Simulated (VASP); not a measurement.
A run of VASP 6.6.1:

Contents of POSCAR:

```
SiC
1.0
    1.5389000000     -2.6675000000      0.0000000000
    1.5389000000      2.6675000000      0.0000000000
    0.0000000000      0.0000000000     15.1219000000
Si C
6 6
Direct
    0.1673000000      0.8327000000      0.8580000000
    0.8327000000      0.1673000000      0.3580000000
    0.5007000000      0.4993000000      0.5241000000
    0.4993000000      0.5007000000      0.0241000000
    0.8357000000      0.1643000000      0.6912400000
    0.1643000000      0.8357000000      0.1912400000
    0.4960000000      0.5040000000      0.6503000000
    0.5040000000      0.4960000000      0.1503000000
    0.1600000000      0.8400000000      0.9817000000
    0.8400000000      0.1600000000      0.4817000000
    0.8290000000      0.1710000000      0.8168000000
    0.1710000000      0.8290000000      0.3168000000
```

INCAR.step1

```
SYSTEM = SiC
  PREC = Accurate
  ENCUT = 660
  ISMEAR = 0
  SIGMA = 0.1
  LREAL = .False.
  LASPH = .True.
  NELM = 120
  NBANDS = 36
  GGA = PE
  ALGO = Normal
  EDIFF = 1E-5
  LWAVE = .True.
  LCHARG = .False.
  GGA_COMPAT = .False.
```

The input INCAR.step2:

```
SYSTEM = SiC
  PREC = Accurate
  ENCUT = 660
  EDIFF = 1E-6
  ISMEAR = 0
  SIGMA = 0.1
  LREAL = .False.
  LASPH = .True.
  NELM = 120
  ALGO = Normal
  ISIF = 2
  LWAVE = .False.
  LCHARG = .True.
  METAGGA = R2SCAN
  LMIXTAU = .True.
  LELF = .True.
  LVHAR = .True.
  NBANDS = 36
  ISTART = 1
  GGA_COMPAT = .False.
```

The input KPOINTS:

```
Automatic mesh
0
Gamma
  6 6 2
  0 0 0
```

Potentials or basis: VASP PAW PBE potentials, release 64 (Si, C).

Run with:

```sh
$ cat potpaw_PBE.64/Si/POTCAR potpaw_PBE.64/C/POTCAR > POTCAR
$ cp INCAR.step1 INCAR
$ mpirun -np 1 vasp_std > vasp.out
$ cp INCAR.step2 INCAR
$ mpirun -np 1 vasp_std > vasp.out
```

Hardware: 1 thread of Oxide Virtual Turin-like Processor, with other jobs on the host.

Q: Estimate the wall time of this run.

A: It took 16 min on 1 thread of Oxide Virtual Turin-like Processor, with other jobs on the host, peak memory 0.37 GiB. Counts: k points 26.
